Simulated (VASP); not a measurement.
Set up this calculation in VASP 6.6.1, as the native input.

```
Task                   : single point
Functional             : RPBE
Potentials or basis    : VASP PAW PBE potentials, release 64 (Co)
Cutoff                 : 520 eV
k mesh                 : 13 × 13 × 13
Occupations            : fermi-dirac, width 0.05 eV
Spin                   : collinear spin, ferromagnetic start
Starting moments       : [-1.833, -1.833] μB
Dipole correction      : no
Further INCAR settings : ALGO = Normal; EDIFF = 1e-06; NBANDS = 20
```

The structure of Co lies in POSCAR:

```
Co
1.0
    2.7997239546      0.0000000000      0.0000000000
    0.0000000000      2.7997239546      0.0000000000
    0.0000000000      0.0000000000      2.7997239546
Co
2
Direct
    0.0000000000      0.0000000000      0.0000000000
    0.5000000000      0.5000000000      0.5000000000
```

This isn't the form of Co at room conditions, which is hcp.

The input as run:

INCAR

```
PREC = Accurate ; ENCUT = 520
EDIFF = 1E-6 ; ISMEAR = -1
SIGMA = 0.05 ; LREAL = F
LASPH = T ; NELM = 150
ALGO = Normal ; ISIF = 2
LWAVE = F ; LCHARG = F
ISPIN = 2 ; MAGMOM = -1.833 -1.833
LORBIT = 11 ; LMAXMIX = 4
GGA = RP ; NBANDS = 20
```

KPOINTS

```
Automatic mesh
0
Gamma
  13 13 13
```

Potentials or basis: VASP PAW PBE potentials, release 64 (Co).

Launch:

```bash
$ cat potpaw_PBE.64/Co/POTCAR > POTCAR
$ mpirun -np 1 vasp_std > vasp.out
```

Results of the run:

* Pressure: 7.5 GPa
* Net moment: -3.49 μB per cell
* Site moments: Co -1.77 μB
* Valence electrons inside the program's atomic spheres: Co 8.25

Caveat: the cell stands under pressure; the PAW data sets were made with another functional, which shifts forces and pressure a little.

It took 49 s on 1 thread of Intel(R) Xeon(R) Platinum 8488C (Sapphire Rapids), with other jobs on the host, peak memory 0.18 GiB.
